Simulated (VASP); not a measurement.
# Nb: single point with PBE

Nb:

```
Nb
1.0
     0.00000    2.10892    2.10892
     2.10892    0.00000    2.10892
     2.10892    2.10892    0.00000
Nb
1
Direct
  0.00000 0.00000 0.00000
```

This isn't the form of Nb at room conditions, which is bcc.

```yaml
Program: VASP 6.6.1
Task: single point
Functional: PBE
Potentials_or_basis: VASP PAW PBE potentials, release 64 (Nb_sv)
Cutoff: 500 eV
k_mesh: 18 × 18 × 18
Occupations: gaussian, width 0.05 eV
Spin: no spin polarisation
Dipole_correction: no
Further_INCAR_settings: ALGO = Normal; EDIFF = 1e-06; NBANDS = 12
```

```yaml
Pressure: -0.3 GPa
Band_gap_on_the_k_mesh: zero (an odd number of electrons rules out a gap without spin polarisation)
```

Levels at points of the mesh, in eV from the Fermi level:
| k point | band 4 | band 5 | band 6 | band 7 | band 8 | band 9 |
| --- | --- | --- | --- | --- | --- | --- |
| (0.00, 0.00, 0.00) | -30.19 | -6.23 | 0.09 | 0.09 | 0.09 | 2.69 |
| (0.50, 0.00, 0.00) | -30.34 | -3.84 | -0.09 | -0.09 | 1.36 | 4.65 |
| (0.50, 0.50, 0.00) | -30.61 | -4.06 | -3.33 | 3.58 | 4.63 | 5.21 |

Run time: 24 s on 1 thread of Intel(R) Xeon(R) Processor (Emerald Rapids), with other jobs on the host, peak memory 0.17 GiB.
